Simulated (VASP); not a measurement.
# BaF2 (Fm-3m) in VASP: further runs

BaF2 is run at these levels: PBE; tasks: single point, relaxation of cell and atoms.

Everything below comes from runs of VASP 6.6.1. Logs are shortened: lines on timing, memory, paths and dates and some standing lists are left out, and cuts for length are marked.

### 1 The cell of the first run

Symmetry: Fm-3m, No. 225, cubic system. Conventional cell: a = 6.053 Å, b = 6.053 Å, c = 6.053 Å, α = 90.00°, β = 90.00°, γ = 90.00°. Ba (site symmetry m-3m) has 8 F at 2.62 Å within 3.5 Å. F (site symmetry -43m) has 4 Ba at 2.62 Å and 6 F at 3.03 Å within 3.5 Å.

### 2 Single point, PBE (18.48 Å³/atom)

INCAR reads:

```
SYSTEM = BaF2
PREC     = Accurate       ! precision mode
ENCUT    = 1350           ! plane-wave cutoff, eV
EDIFF    = 1E-6           ! SCF threshold, eV
ISMEAR   = 0              ! smearing method
SIGMA    = 0.02           ! smearing width, eV
LREAL    = .FALSE.        ! projectors in reciprocal space
LASPH    = .TRUE.         ! aspherical terms in the spheres
NELM     = 120            ! most SCF steps
ALGO     = Normal         ! electronic algorithm
ISIF     = 2              ! what is computed and relaxed
LWAVE    = .FALSE.        ! write WAVECAR
LCHARG   = .FALSE.        ! write CHGCAR
GGA      = PE             ! functional
NBANDS   = 19             ! bands
GGA_COMPAT= .FALSE.
```

KPOINTS reads:

```
regular mesh
0
G
  6 6 6
  0 0 0
```

POSCAR reads:

```
BaF2
1.0
    0.0000000000      3.0263506589      3.0263506589
    3.0263506589      0.0000000000      3.0263506589
    3.0263506589      3.0263506589      0.0000000000
Ba F
1 2
Direct
    0.0000000000      0.0000000000      0.0000000000
    0.2500000000      0.2500000000      0.2500000000
    0.7500000000      0.7500000000      0.7500000000
```

Potentials or basis: VASP PAW PBE potentials, release 64 (Ba_sv, F_h).

The run is started by

```console
$ cat potpaw_PBE.64/Ba_sv/POTCAR potpaw_PBE.64/F_h/POTCAR > POTCAR
$ mpirun -np 1 vasp_std > vasp.out
```

OUTCAR:

```text
SYSTEM = BaF2
   PREC = Accurate
   ENCUT = 1350
   EDIFF = 1E-6
   ISMEAR = 0
   LREAL = .FALSE.
   LASPH = .TRUE.
   NELM = 120
   ISIF = 2
   GGA = PE

 ion  position               nearest neighbor table
   1  0.000  0.000  0.000-   3 2.62   3 2.62   3 2.62   2 2.62   3 2.62   2 2.62   2 2.62   2 2.62

   2  0.250  0.250  0.250-   1 2.62   1 2.62   1 2.62   1 2.62
   3  0.750  0.750  0.750-   1 2.62   1 2.62   1 2.62   1 2.62

  LATTYP: Found a face centered cubic cell.
 ALAT       =     6.0527013178

  Lattice vectors:

 A1 = (   0.0000000000,   3.0263506589,   3.0263506589)
 A2 = (   3.0263506589,   0.0000000000,   3.0263506589)
 A3 = (   3.0263506589,   3.0263506589,   0.0000000000)

Analysis of symmetry for initial positions (statically):
=====================================================================
 Subroutine PRICEL returns:
 Original cell was already a primitive cell.

 Routine SETGRP: Setting up the symmetry group for a
 face centered cubic supercell.

 Subroutine GETGRP returns: Found 48 space group operations
 (whereof 48 operations were pure point group operations)
 out of a pool of 48 trial point group operations.

The static configuration has the point symmetry O_h .

Analysis of symmetry for dynamics (positions and initial velocities):
=====================================================================
 Subroutine PRICEL returns:
 Original cell was already a primitive cell.

 Routine SETGRP: Setting up the symmetry group for a
 face centered cubic supercell.

 Subroutine GETGRP returns: Found 48 space group operations
 (whereof 48 operations were pure point group operations)
 out of a pool of 48 trial point group operations.

The dynamic configuration has the point symmetry O_h .

 Subroutine INISYM returns: Found 48 space group operations
 (whereof 48 operations are pure point group operations),
 and found     1 'primitive' translations

----------------------------------------------------------------------------------------

                                     Primitive cell

  volume of cell :      55.4355

  direct lattice vectors                    reciprocal lattice vectors
     0.000000000  3.026350659  3.026350659    -0.165215488  0.165215488  0.165215488
     3.026350659  0.000000000  3.026350659     0.165215488 -0.165215488  0.165215488
     3.026350659  3.026350659  0.000000000     0.165215488  0.165215488 -0.165215488

  length of vectors
     4.279906146  4.279906146  4.279906146     0.286161619  0.286161619  0.286161619

  position of ions in fractional coordinates (direct lattice)
     0.000000000  0.000000000  0.000000000
     0.250000000  0.250000000  0.250000000
     0.750000000  0.750000000  0.750000000

  ion indices of the primitive-cell ions
   primitive index   ion index
                 1           1
                 2           2
                 3           3

----------------------------------------------------------------------------------------

 KPOINTS: regular mesh

Automatic generation of k-mesh.
 Grid dimensions read from file:
 generate k-points for:    6    6    6

 Generating k-lattice:

  Cartesian coordinates                     Fractional coordinates (reciprocal lattice)
    -0.027535915  0.027535915  0.027535915     0.166666667  0.000000000  0.000000000
     0.027535915 -0.027535915  0.027535915     0.000000000  0.166666667  0.000000000
     0.027535915  0.027535915 -0.027535915     0.000000000  0.000000000  0.166666667

  Length of vectors
     0.047693603  0.047693603  0.047693603

  Shift w.r.t. Gamma in fractional coordinates (k-lattice)
     0.000000000  0.000000000  0.000000000

 Subroutine IBZKPT returns following result:
 ===========================================

 Found     16 irreducible k-points:

 Following reciprocal coordinates:
            Coordinates               Weight
  0.000000  0.000000  0.000000      1.000000
  0.166667  0.000000  0.000000      8.000000
  0.333333  0.000000  0.000000      8.000000
  0.500000  0.000000  0.000000      4.000000
  0.166667  0.166667  0.000000      6.000000
  0.333333  0.166667  0.000000     24.000000
[... 8 lines left out ...]
 -0.333333  0.333333  0.166667     24.000000
 -0.333333  0.500000  0.166667     12.000000
   k-points           NKPTS =     16   k-points in BZ     NKDIM =     16   number of bands    NBANDS=     19
   number of dos      NEDOS =    301   number of ions     NIONS =      3
   total plane-waves  NPLWV = 157464
   dimension x,y,z NGX =    54 NGY =   54 NGZ =   54
   dimension x,y,z NGXF=   108 NGYF=  108 NGZF=  108
   ions per type =               1   2
   NGX,Y,Z   is equivalent  to a cutoff of  20.98, 20.98, 20.98 a.u.
   NGXF,Y,Z  is equivalent  to a cutoff of  41.95, 41.95, 41.95 a.u.
 SYSTEM =  BaF2
   PREC   = accura    normal or accurate (medium, high low for compatibility)
   ISTART =      0    job   : 0-new  1-cont  2-samecut
   ICHARG =      2    charge: 1-file 2-atom 10-const
   ISPIN  =      1    spin polarized calculation?
   LNONCOLLINEAR =      F non collinear calculations
   LSORBIT =      F    spin-orbit coupling
   LASPH  =      T    aspherical Exc in radial PAW
   ENCUT  = 1350.0 eV  99.22 Ry    9.96 a.u.  12.82 12.82 12.82*2*pi/ulx,y,z
   NELM   =    120;   NELMIN=  2; NELMDL= -5     # of ELM steps
   EDIFF  = 0.1E-05   stopping-criterion for ELM
   LREAL  =      F    real-space projection
   EDIFFG = 0.1E-04   stopping-criterion for IOM
   NSW    =      0    number of steps for IOM
   IBRION =     -1    ionic relax: 0-MD 1-quasi-New 2-CG
   NFREE  =      0    steps in history (QN), initial steepest desc. (CG)
   ISIF   =      2    stress and relaxation
   ISYM   =      2    0-nonsym 1-usesym 2-fastsym
   POTIM  = 0.5000    time-step for ionic-motion
   TEBEG  =    0.0;   TEEND  =   0.0 temperature during run
   PSTRESS=    0.0 pullay stress
   NELECT =      24.0000    total number of electrons
   NUPDOWN=      -1.0000    fix difference up-down
   EMIN   =  10.00;   EMAX   =-10.00  energy-range for DOS
   EFERMI =   0.00;   METHOD = LEGACY
   ISMEAR =     0;   SIGMA  =   0.02  broadening in eV -4-tet -1-fermi 0-gaus
   EFERMI_NEDOS =   21; number of points for ismear=-14 and -15
   IALGO  =     38    algorithm
   IMIX   =      4    mixing-type and parameters
     AMIX     =   0.40;   BMIX     =  1.00
     AMIX_MAG =   1.60;   BMIX_MAG =  1.00
  volume/ion in A,a.u.               =      18.48       124.70
  Fermi-wavevector in a.u.,A,eV,Ry     =   1.238462  2.340354 20.868452  1.533788
  Thomas-Fermi vector in A             =   2.372986
   LORBIT       =      0    0 simple, 1 ext, 2 COOP (PROOUT), +10 PAW based schemes
   GGA     = PE    functional components
   LHFCALC =     F    Hartree Fock is set to
   AEXX    =    0.0000 exact exchange contribution
   IVDW    =     0    specifies the selected vdW correction
   LEPSILON=     F    determine dielectric tensor
   LRPA    =     F    only Hartree local field effects (RPA)
 non-spin polarized calculation
 Gauss-broadening in eV      SIGMA  =   0.02
  energy-cutoff  :     1350.00
  volume of cell :       55.44
 maximum number of plane-waves:      6266
 NGX is ok and might be reduce to    54

 number of electron      24.0000001 magnetization

 Free energy of the ion-electron system (eV)
  ---------------------------------------------------
  ext. energy  EPLUGINS =         0.00000000
  ---------------------------------------------------
  free energy    TOTEN  =       -16.99057959 eV

  energy without entropy =      -16.99057959  energy(sigma->0) =      -16.99057959

 E-fermi :  -1.3120     XC(G=0):  -9.0351

 val. band max:       -1.4673153498   @ k =  -0.1667   0.1667   0.0000
 cond. band min:       5.6414835677   @ k =   0.0000   0.0000   0.0000
 fundamental gap:      7.1087989176
 Fermi energy:        -1.3119716191

 k-point     1 :       0.0000    0.0000    0.0000
  band No.  band energies     occupation
      1     -24.3999      2.00000
      2     -20.5030      2.00000
      3     -20.3261      2.00000
      4      -9.1062      2.00000
      5      -9.1062      2.00000
      6      -9.1062      2.00000
[... 11 lines left out ...]
     18      10.5294      0.00000
     19      14.4886      0.00000

 k-point     2 :       0.1667    0.0000    0.0000
  band No.  band energies     occupation
      1     -24.3252      2.00000
      2     -20.5372      2.00000
      3     -20.4192      2.00000
      4      -9.1689      2.00000
      5      -9.1623      2.00000
      6      -9.1623      2.00000
[... 11 lines left out ...]
     18      10.5482      0.00000
     19      13.4461      0.00000

 k-point     3 :       0.3333    0.0000    0.0000
  band No.  band energies     occupation
      1     -24.1622      2.00000
      2     -20.6905      2.00000
      3     -20.5348      2.00000
      4      -9.2701      2.00000
      5      -9.2685      2.00000
      6      -9.2685      2.00000
[... 11 lines left out ...]
     18      10.6235      0.00000
     19      12.6465      0.00000

 k-point     4 :       0.5000    0.0000    0.0000
  band No.  band energies     occupation
      1     -24.0724      2.00000
      2     -20.8050      2.00000
      3     -20.5632      2.00000
      4      -9.3189      2.00000
      5      -9.3189      2.00000
      6      -9.3109      2.00000
[... 11 lines left out ...]
     18      10.6883      0.00000
     19      13.2743      0.00000

 k-point     5 :       0.1667    0.1667    0.0000
  band No.  band energies     occupation
      1     -24.2997      2.00000
      2     -20.5419      2.00000
      3     -20.4570      2.00000
      4      -9.2481      2.00000
      5      -9.2481      2.00000
      6      -9.0534      2.00000
[... 11 lines left out ...]
     18      10.6303      0.00000
     19      14.5616      0.00000

 k-point     6 :       0.3333    0.1667    0.0000
  band No.  band energies     occupation
      1     -24.1638      2.00000
      2     -20.6413      2.00000
      3     -20.5810      2.00000
      4      -9.3661      2.00000
      5      -9.3649      2.00000
      6      -9.0810      2.00000
[... 11 lines left out ...]
     18      10.7889      0.00000
     19      13.2532      0.00000

 k-point     7 :       0.5000    0.1667    0.0000
  band No.  band energies     occupation
      1     -24.0438      2.00000
      2     -20.7872      2.00000
      3     -20.6263      2.00000
      4      -9.4007      2.00000
      5      -9.4005      2.00000
      6      -9.2057      2.00000
[... 11 lines left out ...]
     18      11.1035      0.00000
     19      13.1673      0.00000

 k-point     8 :      -0.3333    0.1667    0.0000
  band No.  band energies     occupation
      1     -24.0746      2.00000
      2     -20.7431      2.00000
      3     -20.6223      2.00000
      4      -9.3339      2.00000
      5      -9.3221      2.00000
      6      -9.3059      2.00000
[... 80 lines left out ...]
 k-point    12 :      -0.3333    0.3333    0.0000
  band No.  band energies     occupation
      1     -23.9825      2.00000
      2     -20.7849      2.00000
      3     -20.7243      2.00000
      4      -9.4775      2.00000
      5      -9.4662      2.00000
      6      -9.1648      2.00000
[... 11 lines left out ...]
     18      12.4889      0.00000
     19      13.9523      0.00000

 k-point    13 :       0.5000    0.5000    0.0000
  band No.  band energies     occupation
      1     -23.9510      2.00000
      2     -20.8966      2.00000
      3     -20.6556      2.00000
      4      -9.6272      2.00000
      5      -9.6272      2.00000
      6      -8.8718      2.00000
[... 11 lines left out ...]
     18      12.1902      0.00000
     19      14.1579      0.00000

 k-point    14 :       0.5000    0.3333    0.1667
  band No.  band energies     occupation
      1     -24.0456      2.00000
      2     -20.7355      2.00000
      3     -20.6748      2.00000
      4      -9.5058      2.00000
      5      -9.3880      2.00000
      6      -9.1170      2.00000
[... 11 lines left out ...]
     18      11.5964      0.00000
     19      13.6726      0.00000

 k-point    15 :      -0.3333    0.3333    0.1667
  band No.  band energies     occupation
      1     -23.9825      2.00000
      2     -20.7853      2.00000
      3     -20.7238      2.00000
      4      -9.5728      2.00000
      5      -9.2688      2.00000
      6      -9.2670      2.00000
[... 11 lines left out ...]
     18      12.5191      0.00000
     19      13.3733      0.00000

 k-point    16 :      -0.3333    0.5000    0.1667
  band No.  band energies     occupation
      1     -23.9508      2.00000
      2     -20.8383      2.00000
      3     -20.7179      2.00000
      4      -9.6464      2.00000
      5      -9.4396      2.00000
      6      -9.0620      2.00000
[... 11 lines left out ...]
     18      13.7469      0.00000
     19      14.1494      0.00000

------------------------ aborting loop because EDIFF is reached ----------------------------------------

  FORCE on cell =-STRESS in cart. coord.  units (eV):
  Direction    XX          YY          ZZ          XY          YZ          ZX
  --------------------------------------------------------------------------------------
  -------------------------------------------------------------------------------------
  Total        2.6783557      2.6783557      2.6783557     -0.0000000     -0.0000000      0.0000000
  in kB       77.4089354     77.4089354     77.4089354     -0.0000000     -0.0000000      0.0000000
  external PRESSURE =      77.4089354 kB  Pullay stress =       0.0000000 kB

 VOLUME and BASIS-vectors are now :
 -----------------------------------------------------------------------------
  energy-cutoff  :     1350.00
  volume of cell :       55.44
      direct lattice vectors                 reciprocal lattice vectors
     0.000000000  3.026350659  3.026350659    -0.165215488  0.165215488  0.165215488
     3.026350659  0.000000000  3.026350659     0.165215488 -0.165215488  0.165215488
     3.026350659  3.026350659  0.000000000     0.165215488  0.165215488 -0.165215488

 POSITION                                       TOTAL-FORCE (eV/Angst)
 -----------------------------------------------------------------------------------
      0.00000      0.00000      0.00000        -0.000000     -0.000000      0.000000
      1.51318      1.51318      1.51318        -0.000000     -0.000000     -0.000000
      4.53953      4.53953      4.53953         0.000000      0.000000      0.000000
 -----------------------------------------------------------------------------------
    total drift:                                0.000000      0.000000      0.000000

  FREE ENERGIE OF THE ION-ELECTRON SYSTEM (eV)
  ---------------------------------------------------
  free  energy   TOTEN  =       -16.9905795932 eV

  energy  without entropy=      -16.9905795932  energy(sigma->0) =      -16.99057959
```

It took 80 s on 1 thread of Intel Xeon Platinum 8488C (Sapphire Rapids), shared host; peak memory 0.42 GiB.

What came out:

| Property | Result |
| --- | --- |
| Free energy | -16.9906 eV |
| Pressure | 7.7 GPa |
| Band gap on the k mesh | 7.11 eV (least direct gap 7.21 eV) |

Levels at points of the mesh, in eV from the valence-band top:
```csv
k point,band 10,band 11,band 12,band 13,band 14,band 15
"(0.00, 0.00, 0.00)",-0.10,-0.10,-0.10,7.11,9.46,9.46
"(0.50, 0.00, 0.00)",-0.34,-0.14,-0.14,9.49,9.49,9.57
"(0.50, 0.50, 0.00)",-0.25,-0.25,-0.18,7.39,9.39,11.12
```

Caveat: the cell stands under pressure; spin-orbit coupling is left out, which moves the levels of the heavy elements.

### 3 Relaxation of cell and atoms, PBE

This run uses another cell than the first one, of 19.86 Å³/atom.

INCAR reads:

```
SYSTEM = BaF2
PREC = Accurate
ENCUT = 1350
EDIFF = 1E-7
ISMEAR = 0
SIGMA = 0.02
LREAL = .FALSE.
LASPH = .TRUE.
NELM = 120
ALGO = Normal
ISIF = 3
LWAVE = .FALSE.
LCHARG = .FALSE.
GGA = PE
IBRION = 2
NSW = 100
EDIFFG = -0.005
GGA_COMPAT = .FALSE.
NELMIN = 4
```

KPOINTS is that of step 2.

POSCAR reads:

```
BaF2
1.0
    0.0000000000      3.1000500000      3.1000500000
    3.1000500000      0.0000000000      3.1000500000
    3.1000500000      3.1000500000      0.0000000000
Ba F
1 2
Direct
    0.0000000000      0.0000000000      0.0000000000
    0.2500000000      0.2500000000      0.2500000000
    0.7500000000      0.7500000000      0.7500000000
```

Potentials or basis: VASP PAW PBE potentials, release 64 (Ba_sv, F_h).

The run is started by

```console
$ cat potpaw_PBE.64/Ba_sv/POTCAR potpaw_PBE.64/F_h/POTCAR > POTCAR
$ mpirun -np 1 vasp_std > vasp.out
```

Wall time 6.1 min (1 thread of AMD EPYC, shared host); peak memory 0.43 GiB.

Results (log left out):

```
Free energy                           : -17.1397 eV
Relaxed volume                        : 20.61 Å³/atom
Relaxed cell                          : a = 4.439 Å, b = 4.439 Å, c = 4.439 Å, α = 60.00°, β = 60.00°, γ = 60.00°
Space group after relaxing (to 0.1 Å) : Fm-3m (No. 225)
Energy gained by relaxing             : 5.1 meV/atom
Ionic steps                           : 3
Pressure after relaxing               : 0.0 GPa
Band gap on the k mesh                : 6.62 eV (least direct gap 6.67 eV)
```

The path:
```csv
step,energy change (eV),largest force (eV/Å),pressure (GPa),volume (Å³)
1,0.0000,0.0000,2.23,59.58
2,-0.0152,0.0000,-0.15,62.00
3,-0.0152,0.0000,0.00,61.84
```

Final structure:
```
Ba F
1.0
     0.00000    3.13860    3.13860
     3.13860    0.00000    3.13860
     3.13860    3.13860    0.00000
Ba F
1 2
Direct
  0.00000 0.00000 0.00000
  0.25000 0.25000 0.25000
  0.75000 0.75000 0.75000
```

Levels at points of the mesh, in eV from the valence-band top:
```
           k point  band 9  band 10  band 11  band 12  band 13  band 14  band 15  band 16
(0.00, 0.00, 0.00)   -1.38    -0.05    -0.05    -0.05     6.62     9.05     9.05    11.10
(0.50, 0.00, 0.00)   -0.61    -0.34    -0.16    -0.16     8.89     9.03     9.03     9.65
(0.50, 0.50, 0.00)   -0.34    -0.30    -0.30    -0.09     7.19     8.82    10.45    11.66
```

Caveat: spin-orbit coupling is left out, which moves the levels of the heavy elements.
